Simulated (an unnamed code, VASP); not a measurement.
**Two plane-wave programs on Si**

```
Si
1.0
     3.98518    0.00000    0.00000
    -1.99259    3.45127    0.00000
     0.00000    0.00000    6.84917
Si
4
Cartesian
  0.0000 2.3008 0.4321
  1.9926 1.1504 3.8567
  0.0000 2.3008 2.9925
  1.9926 1.1504 6.4170
```

Change from the starting cell: strain +0.040 along x and y, +0.080 along z, atoms carried along.

Alike in both runs: task single point; functional r2SCAN; k mesh 12 × 12 × 4; occupations gaussian, width 0.05 eV; no spin polarisation.

```csv
,VASP,unnamed code
version,VASP 6.6.1,unnamed code
potentials or method,"VASP PAW PBE potentials, release 64 (Si)","scalar-relativistic, plane waves, PAW"
plane-wave cutoff (eV),520,500
valence electrons in the cell,16,16
```

```tsv
	VASP	unnamed code	unnamed code less VASP
gap on the k mesh at the Fermi level (eV)	0.96	0.95	-0.008
least direct gap on the mesh (eV)	1.30	1.29	-0.010
pressure (GPa)	-10.8	-10.6	+0.16
traceless stress, the component that is largest in VASP (GPa)	-3.70	-3.68	+0.019
rms of the force components (eV/Å)	0.027	0.030	+0.0031
```

VASP's potentials were made for PBE, not for r2SCAN. Atom by atom the forces differ by 0.003 eV/Å (rms over components).

Cost of the runs:

- unnamed code: 2.8 s of wall time on 2 threads of an Intel Xeon 6975P-C (Granite Rapids), started by `dft run input.yaml --threads 2 --pin off --max-ram 5120MiB --backend cpu --events-out ev --progress --plain --runs-dir out`.

Each run was timed once on a host shared with other jobs, which can slow it. A run may also have computed things that aren't shown. The unnamed code was a development build. These times show the scale of the cost.
